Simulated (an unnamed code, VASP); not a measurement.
**Zn: VASP beside the unnamed code**

```
CELL_PARAMETERS angstrom
2.64073 0.00000 0.00000
-1.32036 2.28694 0.00000
0.00000 0.00000 5.06725
ATOMIC_POSITIONS crystal
Zn 0.33333 0.66667 0.25000
Zn 0.66667 0.33333 0.75000
```

Alike in both runs: task electric field gradients; functional PBE; k mesh 18 × 18 × 8; occupations fermi-dirac, width 0.15 eV; no spin polarisation.

|  | VASP | unnamed code |
| --- | --- | --- |
| version | VASP 6.6.1 | unnamed code |
| potentials or method | VASP PAW PBE potentials, release 64 (Zn) | scalar-relativistic, plane waves, PAW |
| plane-wave cutoff (eV) | 520 | 420 |
| valence electrons in the cell | 24 | 24 |

The unnamed code gave:

* gap on the k mesh at the Fermi level (eV): none
* pressure (GPa): 0.0
* traceless stress, the component that is largest in VASP (GPa): 0.00
* size of Vzz on the site where it differs most (V/Å²): 44.9

Question: What did VASP give for the same quantities?

Answer: gap on the k mesh at the Fermi level (eV): none; pressure (GPa): 0.3; traceless stress, the component that is largest in VASP (GPa): -0.18; size of Vzz on the site where it differs most (V/Å²): 45.5.

A gap of «none» marks a metal or a gap that the smearing closes.

Cost of the runs:

|  | VASP | unnamed code |
| --- | --- | --- |
| wall time | not given | 3.7 s |
| run on | 1 core | 1 thread |
| processor | Intel Xeon Platinum 8559C (Emerald Rapids) | not recorded |
| launch command | `mpirun -np 1 vasp_std > vasp.out` | `dft run input.yaml --threads 1 --pin off --max-ram 2560MiB --backend cpu --events-out ev --progress --plain --runs-dir out` |

Each run was timed once on a shared host, so it is rough. A time includes anything else that the run computed. The unnamed code was a development build. These times show the scale of the cost.
